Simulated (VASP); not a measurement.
# SnO2 (Pnnm) in VASP: a series of runs, part 2 of 2

VASP 6.6.1. The steps go on from the part before.

**3. Single point, PBEsol (strain along c alone, the other axes held: +4.0 %, then relaxed in part)**

The input, INCAR:

```
PREC = Accurate
ENCUT = 520
EDIFF = 1E-6
ISMEAR = 0
SIGMA = 0.02
LREAL = False
LASPH = True
NELM = 100
ALGO = Normal
ISIF = 2
LWAVE = False
LCHARG = True
GGA = PS
LELF = True
LVHAR = True
NBANDS = 35
```

The input, KPOINTS:

```
regular mesh
0
Gamma
  6 6 8
```

The input, POSCAR:

```
SnO2
1.0
    4.7686576438      0.0000000000      0.0000000000
    0.0000000000      4.7700658055      0.0000000000
    0.0000000000      0.0000000000      3.3404583070
Sn O
2 4
Direct
    0.5000000000      0.5000000000      0.5000000000
    0.0000000000      0.0000000000      0.0000000000
    0.3075671903      0.3076258496      0.0000000000
    0.8075671903      0.1923741504      0.5000000000
    0.1924328097      0.8076258496      0.5000000000
    0.6924328097      0.6923741504      0.0000000000
```

Potentials or basis: VASP PAW PBE potentials, release 64 (Sn_d, O).

Launch:

```
$ cat potpaw_PBE.64/Sn_d/POTCAR potpaw_PBE.64/O/POTCAR > POTCAR
$ mpirun -np 1 vasp_std > vasp.out
```

It took 99 s on 1 thread of AMD EPYC 9R45 (Zen 5), shared host; peak memory 0.26 GiB.

Results (log left out):

| Quantity | Value |
| --- | --- |
| Free energy | -39.5531 eV |
| Pressure | -7.7 GPa |
| Largest force | 0.005 eV/Å |
| Band gap on the k mesh | 0.37 eV |

Forces in eV/Å, atoms in the order of the input:
```
Sn   0.000  0.000  0.000
Sn   0.000  0.000  0.000
O   -0.004 -0.004  0.000
O   -0.004  0.004  0.000
O    0.004 -0.004  0.000
O    0.004  0.004  0.000
```

Stress tensor (GPa, compression positive):
```
 -4.76   0.00   0.00
  0.00  -4.79   0.00
  0.00   0.00 -13.45
```

Levels at points of the mesh, in eV from the valence-band top:
```
           k point  band 22  band 23  band 24  band 25  band 26  band 27  band 28  band 29  band 30  band 31
(0.00, 0.00, 0.00)    -1.35    -1.35    -0.69    -0.69     0.00     0.37     5.13     5.59     5.59     9.47
(0.50, 0.00, 0.00)    -1.87    -1.29    -1.29    -0.58    -0.58     3.70     3.70     6.30     6.30    10.40
(0.00, 0.50, 0.00)    -1.87    -1.29    -1.29    -0.58    -0.58     3.70     3.70     6.30     6.30    10.39
(0.50, 0.50, 0.00)    -1.91    -1.44    -1.44    -0.76    -0.76     3.96     3.96     6.78     6.78    10.46
(0.00, 0.00, 0.50)    -2.55    -1.55    -1.55    -1.17    -1.17     5.39     5.39     9.24     9.24     9.62
(0.50, 0.00, 0.50)    -1.67    -0.98    -0.98    -0.67    -0.67     5.70     5.70     7.58     7.58     9.97
(0.00, 0.50, 0.50)    -1.67    -0.98    -0.98    -0.67    -0.67     5.70     5.70     7.58     7.58     9.97
(0.50, 0.50, 0.50)    -2.31    -0.89    -0.89    -0.71    -0.71     4.23     4.23     8.40     8.40     9.99
```

Caveat: the cell differs from its parent crystal (strain along c alone, the other axes held: +4.0 %, then relaxed in part); the stress differs along the axes, from -13 to -5 GPa; semilocal functionals underestimate gaps, and a narrow one can read as zero; the PAW data sets were made with another functional, which shifts forces and pressure a little; spin-orbit coupling is left out, which moves the levels of the heavy elements.

**4. Relaxation of the atoms, PBEsol (strain along c alone, the other axes held: -2.0 %)**

The input, INCAR:

```
SYSTEM = SnO2
PREC = Accurate
ENCUT = 520
EDIFF = 1E-6
ISMEAR = 0
SIGMA = 0.02
LREAL = .False.
LASPH = .True.
NELM = 80
ALGO = Normal
ISIF = 2
LWAVE = .False.
LCHARG = .False.
GGA = PS
IBRION = 2
NSW = 60
EDIFFG = -0.008
KPAR = 2
```

The input, KPOINTS:

```
Automatic mesh
0
Gamma
  6 6 8
  0 0 0
```

The input, POSCAR:

```
SnO2
1.0
    4.7686576438      0.0000000000      0.0000000000
    0.0000000000      4.7700658055      0.0000000000
    0.0000000000      0.0000000000      3.1477395585
Sn O
2 4
Direct
    0.5000000000      0.5000000000      0.5000000000
    0.0000000000      0.0000000000      0.0000000000
    0.3062100025      0.3063470845      0.0000000000
    0.8062100025      0.1936529155      0.5000000000
    0.1937899975      0.8063470845      0.5000000000
    0.6937899975      0.6936529155      0.0000000000
```

Launch:

```
$ cat potpaw_PBE.64/Sn_d/POTCAR potpaw_PBE.64/O/POTCAR > POTCAR
$ mpirun -np 2 vasp_std > vasp.out
```

It took 89 s on 2 MPI ranks of AMD EPYC 9R45 (Zen 5), shared host; peak memory 0.25 GiB.

Results (log left out):

```yaml
Free_energy: -39.6216 eV
Energy_gained_by_relaxing: 0.4 meV/atom
Ionic_steps: 3
Pressure_after_relaxing: 5.5 GPa
Band_gap_on_the_k_mesh: 1.18 eV
```

Stress tensor (GPa, compression positive):
```
3.59 0.00 0.00
0.00 3.57 0.00
0.00 0.00 9.48
```

The path:
```
step  energy change (eV)  largest force (eV/Å)  pressure (GPa)
   1              0.0000                0.1763            5.86
   2             -0.0026                0.0213            5.51
   3             -0.0027                0.0001            5.55
```

Final structure:
```
CELL_PARAMETERS angstrom
4.76866 0.00000 0.00000
0.00000 4.77007 0.00000
0.00000 0.00000 3.14774
ATOMIC_POSITIONS crystal
Sn 0.50000 0.50000 0.50000
Sn 0.00000 0.00000 0.00000
O 0.30509 0.30522 0.00000
O 0.80509 0.19478 0.50000
O 0.19491 0.80522 0.50000
O 0.69491 0.69478 0.00000
```

Levels at points of the mesh, in eV from the valence-band top:
```csv
k point,band 24,band 25,band 26,band 27,band 28,band 29
"(0.00, 0.00, 0.00)",-0.83,-0.83,0.00,1.18,6.26,6.27
"(0.50, 0.00, 0.00)",-1.18,-0.66,-0.66,4.36,4.36,7.08
"(0.00, 0.50, 0.00)",-1.18,-0.66,-0.66,4.36,4.36,7.08
"(0.50, 0.50, 0.00)",-1.29,-0.96,-0.96,4.84,4.84,7.48
"(0.00, 0.00, 0.50)",-1.69,-1.28,-1.28,6.10,6.10,9.50
"(0.50, 0.00, 0.50)",-1.14,-0.76,-0.76,6.36,6.36,7.78
"(0.00, 0.50, 0.50)",-1.14,-0.76,-0.76,6.36,6.36,7.77
"(0.50, 0.50, 0.50)",-0.99,-0.88,-0.88,4.67,4.67,8.73
```

Caveat: the cell differs from its parent crystal (strain along c alone, the other axes held: -2.0 %); the PAW data sets were made with another functional, which shifts forces and pressure a little; spin-orbit coupling is left out, which moves the levels of the heavy elements.

**5. Relaxation of the atoms, PBEsol (strain along c alone, the other axes held: +2.0 %)**

The input, INCAR:

```
SYSTEM = SnO2
ALGO = Normal
EDIFF = 1E-6
EDIFFG = -0.008
ENCUT = 520
GGA = PS
IBRION = 2
ISIF = 2
ISMEAR = 0
KPAR = 2
LASPH = .TRUE.
LCHARG = .FALSE.
LREAL = .FALSE.
LWAVE = .FALSE.
NELM = 100
NSW = 60
PREC = Accurate
SIGMA = 0.02
```

The input, KPOINTS:

```
k-points
0
G
  6 6 8
  0 0 0
```

Changes to POSCAR since step 4:

```diff
@@ -4,3 +4,3 @@
     0.0000000000      4.7700658055      0.0000000000
-    0.0000000000      0.0000000000      3.1477395585
+    0.0000000000      0.0000000000      3.2762187241
 Sn O
```

Launch:

```
$ cat potpaw_PBE.64/Sn_d/POTCAR potpaw_PBE.64/O/POTCAR > POTCAR
$ mpirun -np 2 vasp_std > vasp.out
```

It took 72 s on 2 MPI ranks of AMD EPYC 9R45 (Zen 5), shared host; peak memory 0.25 GiB.

Results (log left out):

- Free energy: -39.6439 eV
- Energy gained by relaxing: 0.2 meV/atom
- Ionic steps: 2
- Pressure after relaxing: -3.8 GPa
- Band gap on the k mesh: 0.64 eV

Stress tensor (GPa, compression positive):
```
-2.23  0.00  0.00
 0.00 -2.25  0.00
 0.00  0.00 -6.81
```

Step by step:
```csv
step,energy change (eV),largest force (eV/Å),pressure (GPa)
1,0.0000,0.0975,-3.85
2,-0.0009,0.0003,-3.76
```

Final structure:
```
CELL_PARAMETERS angstrom
4.76866 0.00000 0.00000
0.00000 4.77007 0.00000
0.00000 0.00000 3.27622
ATOMIC_POSITIONS crystal
Sn 0.50000 0.50000 0.50000
Sn 0.00000 0.00000 0.00000
O 0.30691 0.30704 0.00000
O 0.80691 0.19296 0.50000
O 0.19309 0.80704 0.50000
O 0.69309 0.69296 0.00000
```

Levels at points of the mesh, in eV from the valence-band top:
| k point | band 22 | band 23 | band 24 | band 25 | band 26 | band 27 | band 28 | band 29 | band 30 | band 31 |
| --- | --- | --- | --- | --- | --- | --- | --- | --- | --- | --- |
| (0.00, 0.00, 0.00) | -1.32 | -1.32 | -0.73 | -0.73 | 0.00 | 0.64 | 5.47 | 5.81 | 5.81 | 9.81 |
| (0.50, 0.00, 0.00) | -1.92 | -1.26 | -1.26 | -0.61 | -0.61 | 3.91 | 3.91 | 6.54 | 6.54 | 10.52 |
| (0.00, 0.50, 0.00) | -1.92 | -1.26 | -1.26 | -0.60 | -0.60 | 3.91 | 3.91 | 6.54 | 6.54 | 10.51 |
| (0.50, 0.50, 0.00) | -1.95 | -1.40 | -1.40 | -0.83 | -0.83 | 4.24 | 4.24 | 6.99 | 6.99 | 10.58 |
| (0.00, 0.00, 0.50) | -2.61 | -1.60 | -1.60 | -1.21 | -1.21 | 5.63 | 5.63 | 9.34 | 9.34 | 9.98 |
| (0.50, 0.00, 0.50) | -1.71 | -1.03 | -1.03 | -0.70 | -0.70 | 5.92 | 5.92 | 7.66 | 7.66 | 10.32 |
| (0.00, 0.50, 0.50) | -1.71 | -1.03 | -1.03 | -0.70 | -0.70 | 5.92 | 5.92 | 7.66 | 7.66 | 10.32 |
| (0.50, 0.50, 0.50) | -2.38 | -0.92 | -0.92 | -0.76 | -0.76 | 4.39 | 4.39 | 8.50 | 8.50 | 10.33 |

Caveat: the cell differs from its parent crystal (strain along c alone, the other axes held: +2.0 %); semilocal functionals underestimate gaps, and a narrow one can read as zero; the PAW data sets were made with another functional, which shifts forces and pressure a little; spin-orbit coupling is left out, which moves the levels of the heavy elements.

**6. The runs side by side**

```csv
task,cell,gap on the mesh (eV),pressure (GPa),largest force (eV/Å)
single point,"a = 4.769, b = 4.770, c = 3.276 Å, 6 atoms, atomic positions A",0.64,-3.8,0.01
single point,"a = 4.769, b = 4.770, c = 3.340 Å, 6 atoms, atomic positions B",0.37,-7.7,0.01
relaxation of the atoms,"atoms relaxed from a = 4.769, b = 4.770, c = 3.148 Å, 6 atoms, atomic positions C",1.18,5.5,-
relaxation of the atoms,"atoms relaxed from a = 4.769, b = 4.770, c = 3.276 Å, 6 atoms, atomic positions C",0.64,-3.8,-
```

Alike in all rows: level PBEsol; potentials or basis VASP PAW PBE potentials, release 64 (Sn_d, O); no spin polarisation; k mesh 6 × 6 × 8; cutoff (eV) 520; smearing gaussian 0.02 eV.

Caveats: the PAW data sets were made with another functional, which shifts forces and pressure a little; spin-orbit coupling is left out, which moves the levels of the heavy elements; semilocal functionals underestimate gaps, and a narrow one can read as zero (at least some runs); the cell stands under tension (at least some runs); the stress differs along the axes, from -13 to -5 GPa (at least some runs).

Absolute energies hang on the potentials; compare differences alone.
